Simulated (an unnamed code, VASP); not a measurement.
Two plane-wave programs on Ca3Ge

The input INCAR:

```
SYSTEM = Ca3Ge
ALGO = Normal
EDIFF = 1E-6
EDIFFG = -0.04
ENCUT = 600
GGA = PE
IBRION = 2
ISIF = 3
ISMEAR = 0
LASPH = .True.
LCHARG = .False.
LREAL = .False.
LWAVE = .False.
NELM = 80
NSW = 90
PREC = Accurate
SIGMA = 0.1
```

The input KPOINTS:

```
k-points
0
Gamma
  4 4 2
  0 0 0
```

Contents of POSCAR:

```
Ca3Ge
1.0
    4.1861678100      0.0000000000      0.0000000000
    0.0000000000      4.1861678100      0.0000000000
    0.0000000000      0.0000000000      8.3723356300
Ca Ge
3 1
Direct
    0.0000000000      0.0000000000      0.2500000000
    0.5000000000      0.5000000000      0.0000000000
    0.0000000000      0.0000000000      0.7500000000
    0.5000000000      0.5000000000      0.5000000000
```

Input for the unnamed code:

```yaml
crystal:
  lattice:
    - [4.18616781, 0.0, 0.0]
    - [0.0, 4.18616781, 0.0]
    - [0.0, 0.0, 8.37233563]
  atoms:
    - { symbol: Ca, position: [0.0, 0.0, 0.25] }
    - { symbol: Ca, position: [0.5, 0.5, 0.0] }
    - { symbol: Ca, position: [0.0, 0.0, 0.75] }
    - { symbol: Ge, position: [0.5, 0.5, 0.5] }
basis:
  ecutwfc: 420
kpoints:
  mp_grid: { grid: [4, 4, 2] }
hamiltonian:
  xc: pbe
scf:
  occupations: { method: gaussian, width: 0.1 }
  lower_state_search: "off"
output:
  forces: true
  stress: true
  eigenvalues: true
relax:
  adjacent_minimum: "off"
  f_tol: 0.04
  max_steps: 70
  cell: { stress_tol: 0.4 }
```

Alike in both runs: task relaxation of cell and atoms; functional PBE; k mesh 4 × 4 × 2; occupations gaussian, width 0.1 eV; no spin polarisation.

|  | VASP | unnamed code |
| --- | --- | --- |
| version | VASP 6.6.1 | unnamed code |
| potentials or method | VASP PAW PBE potentials, release 64 (Ca_sv, Ge_d) | scalar-relativistic, plane waves, PAW |
| plane-wave cutoff (eV) | 600 | 420 |
| valence electrons in the cell | 44 | 44 |

|  | VASP | unnamed code | unnamed code less VASP |
| --- | --- | --- | --- |
| gap on the k mesh at the Fermi level, each at its own relaxed structure (eV) | none | none | - |
| relaxed volume (Å³/atom) | 32.86 | 32.78 | -0.074 |
| relaxed length of the cell vector where the two differ most in proportion (Å) | 9.321 | 9.377 | +0.0554 |

A gap of «none» marks a metal or a gap that the smearing closes.

The k mesh is coarse, so the values compare programs but aren't converged.

Run times:

- unnamed code: 47 s of wall time on 1 thread of an Arm Neoverse N1, started by `dft run input.yaml --threads 1 --pin off --max-ram 2048MiB --backend cpu --events-out ev --progress --plain --runs-dir out`.

Each run was timed once on a host shared with other jobs, which can slow it. The unnamed code's time covers its whole relaxation, of 8 steps. The unnamed code was a development build. These times show the scale of the cost.
